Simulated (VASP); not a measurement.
# GaN (F-43m) in VASP: single point with r2SCAN

Aim: the single point of GaN with r2SCAN.

Program: VASP 6.6.1. These are calculated values, not measurements. Logs are shortened: lines on timing, memory, paths and dates and some standing lists are left out, and cuts for length are marked.

### 1 The cell of the first run

It takes space group F-43m (No. 216, cubic). The conventional cell has a = 4.498 Å, b = 4.498 Å, c = 4.498 Å, α = 90.00°, β = 90.00°, γ = 90.00°. Within 2.6 Å of Ga (site symmetry -43m) lie 4 N at 1.95 Å. N (site symmetry -43m) has 4 Ga at 1.95 Å within 2.6 Å.

### 2 Single point, r2SCAN

Contents of POSCAR:

```
GaN
1.0
    0.0000000000      2.2490927272      2.2490927272
    2.2490927272      0.0000000000      2.2490927272
    2.2490927272      2.2490927272      0.0000000000
Ga N
1 1
Direct
    0.0000000000      0.0000000000      0.0000000000
    0.2500000000      0.2500000000      0.2500000000
```

Contents of INCAR.step1:

```
SYSTEM = GaN
PREC     = Accurate       ! precision mode
ENCUT    = 660            ! plane-wave cutoff, eV
ISMEAR   = 0              ! smearing method
SIGMA    = 0.02           ! smearing width, eV
LREAL    = .False.        ! projectors in reciprocal space
LASPH    = .True.         ! aspherical terms in the spheres
NELM     = 120            ! most SCF steps
NBANDS   = 16             ! bands
GGA      = PE             ! functional
ALGO     = Normal         ! electronic algorithm
EDIFF    = 1E-5           ! SCF threshold, eV
LWAVE    = .True.         ! write WAVECAR
LCHARG   = .False.        ! write CHGCAR
GGA_COMPAT= .False.
```

Contents of INCAR.step2:

```
SYSTEM = GaN
PREC     = Accurate       ! precision mode
ENCUT    = 660            ! plane-wave cutoff, eV
EDIFF    = 1E-6           ! SCF threshold, eV
ISMEAR   = 0              ! smearing method
SIGMA    = 0.02           ! smearing width, eV
LREAL    = .False.        ! projectors in reciprocal space
LASPH    = .True.         ! aspherical terms in the spheres
NELM     = 120            ! most SCF steps
ALGO     = Normal         ! electronic algorithm
ISIF     = 2              ! what is computed and relaxed
LWAVE    = .False.        ! write WAVECAR
LCHARG   = .False.        ! write CHGCAR
METAGGA  = R2SCAN         ! meta-GGA
LMIXTAU  = .True.       
NBANDS   = 16             ! bands
ISTART   = 1            
GGA_COMPAT= .False.
```

Contents of KPOINTS:

```
Automatic mesh
0
Gamma
  10 10 10
  0 0 0
```

Potentials or basis: VASP PAW PBE potentials, release 64 (Ga_d, N).

Command:

```sh
$ cat potpaw_PBE.64/Ga_d/POTCAR potpaw_PBE.64/N/POTCAR > POTCAR
$ cp INCAR.step1 INCAR
$ mpirun -np 1 vasp_std > vasp.out
$ cp INCAR.step2 INCAR
$ mpirun -np 1 vasp_std > vasp.out
```

OUTCAR:

```text
SYSTEM = GaN
   PREC = Accurate
   ENCUT = 660
   EDIFF = 1E-6
   ISMEAR = 0
   LREAL = .False.
   LASPH = .True.
   NELM = 120
   ISIF = 2
   METAGGA = R2SCAN
   ISTART = 1

 ion  position               nearest neighbor table
   1  0.000  0.000  0.000-   2 1.95   2 1.95   2 1.95   2 1.95
   2  0.250  0.250  0.250-   1 1.95   1 1.95   1 1.95   1 1.95

  LATTYP: Found a face centered cubic cell.
 ALAT       =     4.4981854544

  Lattice vectors:

 A1 = (   0.0000000000,   2.2490927272,   2.2490927272)
 A2 = (   2.2490927272,   0.0000000000,   2.2490927272)
 A3 = (   2.2490927272,   2.2490927272,   0.0000000000)

Analysis of symmetry for initial positions (statically):
=====================================================================
 Subroutine PRICEL returns:
 Original cell was already a primitive cell.

 Routine SETGRP: Setting up the symmetry group for a
 face centered cubic supercell.

 Subroutine GETGRP returns: Found 24 space group operations
 (whereof 24 operations were pure point group operations)
 out of a pool of 48 trial point group operations.

The static configuration has the point symmetry T_d .

Analysis of symmetry for dynamics (positions and initial velocities):
=====================================================================
 Subroutine PRICEL returns:
 Original cell was already a primitive cell.

 Routine SETGRP: Setting up the symmetry group for a
 face centered cubic supercell.

 Subroutine GETGRP returns: Found 24 space group operations
 (whereof 24 operations were pure point group operations)
 out of a pool of 48 trial point group operations.

The dynamic configuration has the point symmetry T_d .

 Subroutine INISYM returns: Found 24 space group operations
 (whereof 24 operations are pure point group operations),
 and found     1 'primitive' translations

----------------------------------------------------------------------------------------

                                     Primitive cell

  volume of cell :      22.7537

  direct lattice vectors                    reciprocal lattice vectors
     0.000000000  2.249092727  2.249092727    -0.222311866  0.222311866  0.222311866
     2.249092727  0.000000000  2.249092727     0.222311866 -0.222311866  0.222311866
     2.249092727  2.249092727  0.000000000     0.222311866  0.222311866 -0.222311866

  length of vectors
     3.180697438  3.180697438  3.180697438     0.385055446  0.385055446  0.385055446
[... 80 lines left out ...]
   NELM   =    120;   NELMIN=  2; NELMDL=  0     # of ELM steps
   EDIFF  = 0.1E-05   stopping-criterion for ELM
   LREAL  =      F    real-space projection
   EDIFFG = 0.1E-04   stopping-criterion for IOM
   NSW    =      0    number of steps for IOM
   IBRION =     -1    ionic relax: 0-MD 1-quasi-New 2-CG
   NFREE  =      0    steps in history (QN), initial steepest desc. (CG)
   ISIF   =      2    stress and relaxation
   ISYM   =      2    0-nonsym 1-usesym 2-fastsym
   POTIM  = 0.5000    time-step for ionic-motion
   TEBEG  =    0.0;   TEEND  =   0.0 temperature during run
   PSTRESS=    0.0 pullay stress
   NELECT =      18.0000    total number of electrons
   NUPDOWN=      -1.0000    fix difference up-down
   EMIN   =  10.00;   EMAX   =-10.00  energy-range for DOS
   EFERMI =   0.00;   METHOD = LEGACY
   ISMEAR =     0;   SIGMA  =   0.02  broadening in eV -4-tet -1-fermi 0-gaus
   EFERMI_NEDOS =   21; number of points for ismear=-14 and -15
   IALGO  =     38    algorithm
   IMIX   =      4    mixing-type and parameters
     AMIX     =   0.40;   BMIX     =  1.00
     AMIX_MAG =   1.60;   BMIX_MAG =  1.00
  volume/ion in A,a.u.               =      11.38        76.77
  Fermi-wavevector in a.u.,A,eV,Ry     =   1.514078  2.861193 31.190442  2.292433
  Thomas-Fermi vector in A             =   2.623784
   LORBIT       =      0    0 simple, 1 ext, 2 COOP (PROOUT), +10 PAW based schemes
   METAGGA = R2SCAN    functional components
   LHFCALC =     F    Hartree Fock is set to
   AEXX    =    0.0000 exact exchange contribution
   IVDW    =     0    specifies the selected vdW correction
   LEPSILON=     F    determine dielectric tensor
   LRPA    =     F    only Hartree local field effects (RPA)
 non-spin polarized calculation
 Gauss-broadening in eV      SIGMA  =   0.02
  energy-cutoff  :      660.00
  volume of cell :       22.75
 maximum number of plane-waves:       895
   NGX = 13   NGY = 13   NGZ = 13

 number of electron      18.0000005 magnetization

 Free energy of the ion-electron system (eV)
  ---------------------------------------------------
  ext. energy  EPLUGINS =         0.00000000
  ---------------------------------------------------
  free energy    TOTEN  =       -21.89752598 eV

  energy without entropy =      -21.89752598  energy(sigma->0) =      -21.89752598

 E-fermi :   5.2481     XC(G=0): -12.6686

 val. band max:        5.0795656251   @ k =   0.0000   0.0000   0.0000
 cond. band min:       7.2384097002   @ k =   0.0000   0.0000   0.0000
 fundamental gap:      2.1588440751
 Fermi energy:         5.2480822126

 k-point     1 :       0.0000    0.0000    0.0000
  band No.  band energies     occupation
      1     -11.7016      2.00000
      2      -8.7568      2.00000
      3      -8.7568      2.00000
      4      -8.7568      2.00000
      5      -8.3996      2.00000
      6      -8.3996      2.00000
[... 433 lines left out ...]
      3      -8.5174      2.00000
      4      -8.5142      2.00000
      5      -8.3369      2.00000
      6      -7.5806      2.00000
[... 8 lines left out ...]
     15      28.4529      0.00000
     16      28.5364      0.00000

 [... further k-points ...]

------------------------ aborting loop because EDIFF is reached ----------------------------------------

  FORCE on cell =-STRESS in cart. coord.  units (eV):
  Direction    XX          YY          ZZ          XY          YZ          ZX
  --------------------------------------------------------------------------------------
  -------------------------------------------------------------------------------------
  Total        0.1726577      0.1726577      0.1726577     -0.0000000      0.0000000     -0.0000000
  in kB       12.1575024     12.1575024     12.1575024     -0.0000000      0.0000000     -0.0000000
  external PRESSURE =      12.1575024 kB  Pullay stress =       0.0000000 kB

 VOLUME and BASIS-vectors are now :
 -----------------------------------------------------------------------------
  energy-cutoff  :      660.00
  volume of cell :       22.75
      direct lattice vectors                 reciprocal lattice vectors
     0.000000000  2.249092727  2.249092727    -0.222311866  0.222311866  0.222311866
     2.249092727  0.000000000  2.249092727     0.222311866 -0.222311866  0.222311866
     2.249092727  2.249092727  0.000000000     0.222311866  0.222311866 -0.222311866

 POSITION                                       TOTAL-FORCE (eV/Angst)
 -----------------------------------------------------------------------------------
      0.00000      0.00000      0.00000        -0.000000     -0.000000     -0.000000
      1.12455      1.12455      1.12455         0.000000      0.000000      0.000000
 -----------------------------------------------------------------------------------
    total drift:                               -0.000002     -0.000002     -0.000001

  FREE ENERGIE OF THE ION-ELECTRON SYSTEM (eV)
  ---------------------------------------------------
  free  energy   TOTEN  =       -21.8975259800 eV

  energy  without entropy=      -21.8975259800  energy(sigma->0) =      -21.89752598
```

OSZICAR.step1:

```text
N       E                     dE             d eps       ncg     rms          rms(c)
DAV:   1     0.937756649229E+02    0.93776E+02   -0.10612E+04  1680   0.231E+03
DAV:   2    -0.697119702798E+01   -0.10075E+03   -0.93117E+02  1688   0.371E+02
DAV:   3    -0.140662295442E+02   -0.70950E+01   -0.70588E+01  1824   0.835E+01
DAV:   4    -0.141523375765E+02   -0.86108E-01   -0.86098E-01  1832   0.101E+01
DAV:   5    -0.141535869517E+02   -0.12494E-02   -0.12494E-02  1888   0.109E+00    0.773E+00
DAV:   6    -0.121407427747E+02    0.20128E+01   -0.49332E+00  2336   0.407E+01    0.268E+00
DAV:   7    -0.121488418863E+02   -0.80991E-02   -0.31949E-01  1616   0.649E+00    0.173E+00
DAV:   8    -0.121452235206E+02    0.36184E-02   -0.54369E-02  1816   0.335E+00    0.697E-01
DAV:   9    -0.121417943679E+02    0.34292E-02   -0.12919E-02  2280   0.274E+00    0.188E-01
DAV:  10    -0.121421166087E+02   -0.32224E-03   -0.13981E-03  1808   0.579E-01    0.803E-02
DAV:  11    -0.121420262904E+02    0.90318E-04   -0.30018E-04  2264   0.287E-01    0.126E-02
DAV:  12    -0.121420322138E+02   -0.59234E-05   -0.31212E-05  1696   0.689E-02
   1 F= -.12142032E+02 E0= -.12142032E+02  d E =-.520702E-42
```

It took 70 s on 1 thread of Intel Xeon 8481C, shared host; peak memory 0.18 GiB.

What came out:

| Quantity | Value |
| --- | --- |
| Free energy | -21.8975 eV |
| Pressure | 1.2 GPa |
| Band gap on the k mesh | 2.16 eV |

Levels at points of the mesh, in eV from the valence-band top:
| k point | band 7 | band 8 | band 9 | band 10 | band 11 | band 12 |
| --- | --- | --- | --- | --- | --- | --- |
| (0.00, 0.00, 0.00) | 0.00 | 0.00 | 0.00 | 2.16 | 11.04 | 11.04 |
| (0.50, 0.00, 0.00) | -7.19 | -1.00 | -1.00 | 5.20 | 9.47 | 11.03 |
| (0.50, 0.50, 0.00) | -6.24 | -2.80 | -2.80 | 3.77 | 7.28 | 12.62 |

Caveat: the PAW data sets were made with another functional, which shifts forces and pressure a little.
